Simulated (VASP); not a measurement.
# NiO (Fm-3m) in VASP: single point with LDA+U

Aim: the single point of NiO with LDA+U.

Everything below comes from runs of VASP 6.6.1. Logs are shortened: lines on timing, memory, paths and dates and some standing lists are left out, and cuts for length are marked.

## Step 1: The cell of the first run

Symmetry: Fm-3m, No. 225, cubic system. The conventional cell has a = 4.183 Å, b = 4.183 Å, c = 4.183 Å, α = 90.00°, β = 90.00°, γ = 90.00°. Within 2.8 Å of Ni (site symmetry m-3m) lie 6 O at 2.09 Å. O (site symmetry m-3m) has 6 Ni at 2.09 Å within 2.8 Å.

## Step 2: Single point, LDA+U

File INCAR:

```
PREC     = Accurate       # precision mode
ENCUT    = 700            # plane-wave cutoff, eV
EDIFF    = 1E-6           # SCF threshold, eV
ISMEAR   = 0              # smearing method
SIGMA    = 0.05           # smearing width, eV
LREAL    = F              # projectors in reciprocal space
LASPH    = T              # aspherical terms in the spheres
NELM     = 200            # most SCF steps
ALGO     = Normal         # electronic algorithm
ISIF     = 2              # what is computed and relaxed
LWAVE    = F              # write WAVECAR
LCHARG   = F              # write CHGCAR
LMAXMIX  = 4              # l up to which the mixer works
LDAU     = T              # DFT+U
LDAUTYPE = 1            
LDAUL    = 2 -1           # shell
LDAUU    = 6 0            # U, eV
LDAUJ    = 0.9 0        
LDAUPRINT= 1            
NBANDS   = 19             # bands
GGA_COMPAT= F
```

File KPOINTS:

```
Automatic mesh
0
Gamma
  8 8 8
```

File POSCAR:

```
NiO
1.0
    0.0000000000      2.0913095100      2.0913095100
    2.0913095100      0.0000000000      2.0913095100
    2.0913095100      2.0913095100      0.0000000000
Ni O
1 1
Direct
    0.0000000000      0.0000000000      0.0000000000
    0.5000000000      0.5000000000      0.5000000000
```

Potentials or basis: VASP PAW LDA potentials, release 64 (Ni_sv_GW, O).

Started as:

```sh
$ cat potpaw_LDA.64/Ni_sv_GW/POTCAR potpaw_LDA.64/O/POTCAR > POTCAR
$ mpirun -np 1 vasp_std > vasp.out
```

OUTCAR:

```text
PREC = Accurate
   ENCUT = 700
   EDIFF = 1E-6
   ISMEAR = 0
   LREAL = F
   LASPH = T
   NELM = 200
   ISIF = 2

 ion  position               nearest neighbor table
   1  0.000  0.000  0.000-   2 2.09   2 2.09   2 2.09   2 2.09   2 2.09   2 2.09
   2  0.500  0.500  0.500-   1 2.09   1 2.09   1 2.09   1 2.09   1 2.09   1 2.09

  LATTYP: Found a face centered cubic cell.
 ALAT       =     4.1826190200

  Lattice vectors:

 A1 = (   0.0000000000,   2.0913095100,   2.0913095100)
 A2 = (   2.0913095100,   0.0000000000,   2.0913095100)
 A3 = (   2.0913095100,   2.0913095100,   0.0000000000)

Analysis of symmetry for initial positions (statically):
=====================================================================
 Subroutine PRICEL returns:
 Original cell was already a primitive cell.

 Routine SETGRP: Setting up the symmetry group for a
 face centered cubic supercell.

 Subroutine GETGRP returns: Found 48 space group operations
 (whereof 48 operations were pure point group operations)
 out of a pool of 48 trial point group operations.

The static configuration has the point symmetry O_h .

Analysis of symmetry for dynamics (positions and initial velocities):
=====================================================================
 Subroutine PRICEL returns:
 Original cell was already a primitive cell.

 Routine SETGRP: Setting up the symmetry group for a
 face centered cubic supercell.

 Subroutine GETGRP returns: Found 48 space group operations
 (whereof 48 operations were pure point group operations)
 out of a pool of 48 trial point group operations.

The dynamic configuration has the point symmetry O_h .

 Subroutine INISYM returns: Found 48 space group operations
 (whereof 48 operations are pure point group operations),
 and found     1 'primitive' translations

----------------------------------------------------------------------------------------

                                     Primitive cell

  volume of cell :      18.2930

  direct lattice vectors                    reciprocal lattice vectors
     0.000000000  2.091309510  2.091309510    -0.239084649  0.239084649  0.239084649
     2.091309510  0.000000000  2.091309510     0.239084649 -0.239084649  0.239084649
     2.091309510  2.091309510  0.000000000     0.239084649  0.239084649 -0.239084649

  length of vectors
     2.957558272  2.957558272  2.957558272     0.414106759  0.414106759  0.414106759

  position of ions in fractional coordinates (direct lattice)
     0.000000000  0.000000000  0.000000000
     0.500000000  0.500000000  0.500000000

  ion indices of the primitive-cell ions
   primitive index   ion index
                 1           1
                 2           2

----------------------------------------------------------------------------------------

 KPOINTS: Automatic mesh

Automatic generation of k-mesh.
 Grid dimensions read from file:
 generate k-points for:    8    8    8

 Generating k-lattice:

  Cartesian coordinates                     Fractional coordinates (reciprocal lattice)
    -0.029885581  0.029885581  0.029885581     0.125000000  0.000000000  0.000000000
     0.029885581 -0.029885581  0.029885581     0.000000000  0.125000000  0.000000000
     0.029885581  0.029885581 -0.029885581     0.000000000  0.000000000  0.125000000

  Length of vectors
     0.051763345  0.051763345  0.051763345

  Shift w.r.t. Gamma in fractional coordinates (k-lattice)
     0.000000000  0.000000000  0.000000000

 Subroutine IBZKPT returns following result:
 ===========================================

 Found     29 irreducible k-points:

 Following reciprocal coordinates:
            Coordinates               Weight
  0.000000  0.000000  0.000000      1.000000
  0.125000  0.000000  0.000000      8.000000
  0.250000  0.000000  0.000000      8.000000
  0.375000  0.000000  0.000000      8.000000
  0.500000  0.000000  0.000000      4.000000
  0.125000  0.125000  0.000000      6.000000
[... 16 lines left out ...]
  0.500000  0.250000  0.125000     48.000000
 -0.375000  0.250000  0.125000     24.000000
 [... further k-points ...]
   k-points           NKPTS =     29   k-points in BZ     NKDIM =     29   number of bands    NBANDS=     19
   number of dos      NEDOS =    301   number of ions     NIONS =      2
   total plane-waves  NPLWV =  21952
   dimension x,y,z NGX =    28 NGY =   28 NGZ =   28
   dimension x,y,z NGXF=    56 NGYF=   56 NGZF=   56
   ions per type =               1   1
   NGX,Y,Z   is equivalent  to a cutoff of  15.74, 15.74, 15.74 a.u.
   NGXF,Y,Z  is equivalent  to a cutoff of  31.48, 31.48, 31.48 a.u.
 SYSTEM =  unknown system
   PREC   = accura    normal or accurate (medium, high low for compatibility)
   ISTART =      0    job   : 0-new  1-cont  2-samecut
   ICHARG =      2    charge: 1-file 2-atom 10-const
   ISPIN  =      1    spin polarized calculation?
   LNONCOLLINEAR =      F non collinear calculations
   LSORBIT =      F    spin-orbit coupling
   LASPH  =      T    aspherical Exc in radial PAW
   ENCUT  =  700.0 eV  51.45 Ry    7.17 a.u.   6.38  6.38  6.38*2*pi/ulx,y,z
   NELM   =    200;   NELMIN=  2; NELMDL= -5     # of ELM steps
   EDIFF  = 0.1E-05   stopping-criterion for ELM
   LREAL  =      F    real-space projection
   EDIFFG = 0.1E-04   stopping-criterion for IOM
   NSW    =      0    number of steps for IOM
   IBRION =     -1    ionic relax: 0-MD 1-quasi-New 2-CG
   NFREE  =      0    steps in history (QN), initial steepest desc. (CG)
   ISIF   =      2    stress and relaxation
   ISYM   =      2    0-nonsym 1-usesym 2-fastsym
   POTIM  = 0.5000    time-step for ionic-motion
   TEBEG  =    0.0;   TEEND  =   0.0 temperature during run
   PSTRESS=    0.0 pullay stress
   NELECT =      24.0000    total number of electrons
   NUPDOWN=      -1.0000    fix difference up-down
   EMIN   =  10.00;   EMAX   =-10.00  energy-range for DOS
   EFERMI =   0.00;   METHOD = LEGACY
   ISMEAR =     0;   SIGMA  =   0.05  broadening in eV -4-tet -1-fermi 0-gaus
   EFERMI_NEDOS =   21; number of points for ismear=-14 and -15
   IALGO  =     38    algorithm
   IMIX   =      4    mixing-type and parameters
     AMIX     =   0.40;   BMIX     =  1.00
     AMIX_MAG =   1.60;   BMIX_MAG =  1.00
  volume/ion in A,a.u.               =       9.15        61.72
  Fermi-wavevector in a.u.,A,eV,Ry     =   1.792188  3.386745 43.701074  3.211938
  Thomas-Fermi vector in A             =   2.854603
   LORBIT       =      0    0 simple, 1 ext, 2 COOP (PROOUT), +10 PAW based schemes
 LDA+U is selected, type is set to LDAUTYPE =  1
   angular momentum for each species LDAUL =     2   -1
   U (eV)           for each species LDAUU =   6.0  0.0
   J (eV)           for each species LDAUJ =   0.9  0.0
   GGA     = CA    functional components
   LHFCALC =     F    Hartree Fock is set to
   AEXX    =    0.0000 exact exchange contribution
   IVDW    =     0    specifies the selected vdW correction
   LEPSILON=     F    determine dielectric tensor
   LRPA    =     F    only Hartree local field effects (RPA)
 non-spin polarized calculation
 Gauss-broadening in eV      SIGMA  =   0.05
  energy-cutoff  :      700.00
  volume of cell :       18.29
 maximum number of plane-waves:       783
 NGX is ok and might be reduce to    28
   NGX = 13   NGY = 13   NGZ = 13

atom =   1  type =  1  l = 2

 onsite density matrix

spin component  1

  0.9198  0.0000 -0.0000 -0.0000 -0.0000
  0.0000  0.9198 -0.0000 -0.0000  0.0000
 -0.0000 -0.0000  0.6056  0.0000 -0.0000
 -0.0000 -0.0000  0.0000  0.9198 -0.0000
 -0.0000  0.0000 -0.0000 -0.0000  0.6056

spin component  2

  0.9198  0.0000 -0.0000 -0.0000 -0.0000
  0.0000  0.9198 -0.0000 -0.0000  0.0000
 -0.0000 -0.0000  0.6056  0.0000 -0.0000
 -0.0000 -0.0000  0.0000  0.9198 -0.0000
 -0.0000  0.0000 -0.0000 -0.0000  0.6056

 occupancies and eigenvectors

  o =  0.6056  v =  0.0000  0.0000 -0.9995 -0.0000 -0.0311  0.0000  0.0000  0.0000  0.0000  0.0000      0.0000  0.0000  0.0000  0.0000  0.0000  0.0000  0.0000  0.0000  0.0000  0.0000
  o =  0.6056  v =  0.0000  0.0000  0.0000  0.0000  0.0000  0.0000  0.0000 -0.9995 -0.0000 -0.0311      0.0000  0.0000  0.0000  0.0000  0.0000  0.0000  0.0000  0.0000  0.0000  0.0000
  o =  0.6056  v =  0.0000  0.0000  0.0311  0.0000 -0.9995  0.0000  0.0000  0.0000  0.0000  0.0000      0.0000  0.0000  0.0000  0.0000  0.0000  0.0000  0.0000  0.0000  0.0000  0.0000
  o =  0.6056  v =  0.0000  0.0000  0.0000  0.0000  0.0000  0.0000  0.0000  0.0311  0.0000 -0.9995      0.0000  0.0000  0.0000  0.0000  0.0000  0.0000  0.0000  0.0000  0.0000  0.0000
  o =  0.9198  v =  0.0000  0.0000  0.0000  0.0000  0.0000  0.0000  0.9488  0.0000  0.3157  0.0000      0.0000  0.0000  0.0000  0.0000  0.0000  0.0000  0.0000  0.0000  0.0000  0.0000
  o =  0.9198  v =  0.0000  0.9488  0.0000  0.3157  0.0000  0.0000  0.0000  0.0000  0.0000  0.0000      0.0000  0.0000  0.0000  0.0000  0.0000  0.0000  0.0000  0.0000  0.0000  0.0000
  o =  0.9198  v =  1.0000  0.0000  0.0000  0.0000  0.0000  0.0000  0.0000  0.0000  0.0000  0.0000      0.0000  0.0000  0.0000  0.0000  0.0000  0.0000  0.0000  0.0000  0.0000  0.0000
  o =  0.9198  v =  0.0000  0.0000  0.0000  0.0000  0.0000  1.0000  0.0000  0.0000  0.0000  0.0000      0.0000  0.0000  0.0000  0.0000  0.0000  0.0000  0.0000  0.0000  0.0000  0.0000
  o =  0.9198  v =  0.0000  0.0000  0.0000  0.0000  0.0000  0.0000 -0.3157 -0.0000  0.9488  0.0000      0.0000  0.0000  0.0000  0.0000  0.0000  0.0000  0.0000  0.0000  0.0000  0.0000
  o =  0.9198  v =  0.0000 -0.3157 -0.0000  0.9488  0.0000  0.0000  0.0000  0.0000  0.0000  0.0000      0.0000  0.0000  0.0000  0.0000  0.0000  0.0000  0.0000  0.0000  0.0000  0.0000

 number of electron      24.0000000 magnetization

 Free energy of the ion-electron system (eV)
  ---------------------------------------------------
  ext. energy  EPLUGINS =         0.00000000
  ---------------------------------------------------
  free energy    TOTEN  =       -10.47001786 eV

  energy without entropy =      -10.46465287  energy(sigma->0) =      -10.46733537

 E-fermi :   6.4707     XC(G=0): -13.5314

 val. band max:        6.4697653208   @ k =  -0.3750   0.3750   0.0000
 cond. band min:       6.4983874695   @ k =   0.5000   0.2500   0.0000
 fundamental gap:      0.0286221486
 Fermi energy:         6.4706547690

 k-point     1 :       0.0000    0.0000    0.0000
  band No.  band energies     occupation
      1     -94.8561      2.00000
      2     -55.8849      2.00000
      3     -55.8849      2.00000
      4     -55.8849      2.00000
      5     -13.6863      2.00000
      6       3.2240      2.00000
[... 505 lines left out ...]
      6      -1.1433      2.00000
[... 11 lines left out ...]
     18      28.2452      0.00000
     19      29.2455      0.00000

 [... further k-points ...]

------------------------ aborting loop because EDIFF is reached ----------------------------------------

  FORCE on cell =-STRESS in cart. coord.  units (eV):
  Direction    XX          YY          ZZ          XY          YZ          ZX
  --------------------------------------------------------------------------------------
  -------------------------------------------------------------------------------------
  Total       -2.4536729     -2.4536729     -2.4536729     -0.0000000      0.0000000     -0.0000000
  in kB     -214.9029174   -214.9029174   -214.9029174     -0.0000000      0.0000000     -0.0000000
  external PRESSURE =    -214.9029174 kB  Pullay stress =       0.0000000 kB

 VOLUME and BASIS-vectors are now :
 -----------------------------------------------------------------------------
  energy-cutoff  :      700.00
  volume of cell :       18.29
      direct lattice vectors                 reciprocal lattice vectors
     0.000000000  2.091309510  2.091309510    -0.239084649  0.239084649  0.239084649
     2.091309510  0.000000000  2.091309510     0.239084649 -0.239084649  0.239084649
     2.091309510  2.091309510  0.000000000     0.239084649  0.239084649 -0.239084649

 POSITION                                       TOTAL-FORCE (eV/Angst)
 -----------------------------------------------------------------------------------
      0.00000      0.00000      0.00000        -0.000000      0.000000     -0.000000
      2.09131      2.09131      2.09131         0.000000     -0.000000      0.000000
 -----------------------------------------------------------------------------------
    total drift:                                0.000000      0.000000      0.000000

  FREE ENERGIE OF THE ION-ELECTRON SYSTEM (eV)
  ---------------------------------------------------
  free  energy   TOTEN  =       -10.4700178628 eV

  energy  without entropy=      -10.4646528738  energy(sigma->0) =      -10.46733537
```

It took 14 s on 1 thread of Intel Xeon Platinum 8488C (Sapphire Rapids), shared host; peak memory 0.15 GiB.

What came out:

| Item | Value |
| --- | --- |
| Free energy | -10.4700 eV |
| Pressure | -21.5 GPa |
| Band gap on the k mesh | zero (bands 12 and 13 overlap by 2.87 eV) |

Eigenvalues of the final occupation matrices:
```csv
site,spin,trace,eigenvalues
site 1 d,1,3.97,0.61 0.61 0.92 0.92 0.92
site 1 d,2,3.97,0.61 0.61 0.92 0.92 0.92
```

Caveat: the cell stands under tension; the run has no spin polarisation; U without spin polarisation on a metal has little footing.

The gap in the log of VASP goes by the Fermi energy; the results here count the filled bands.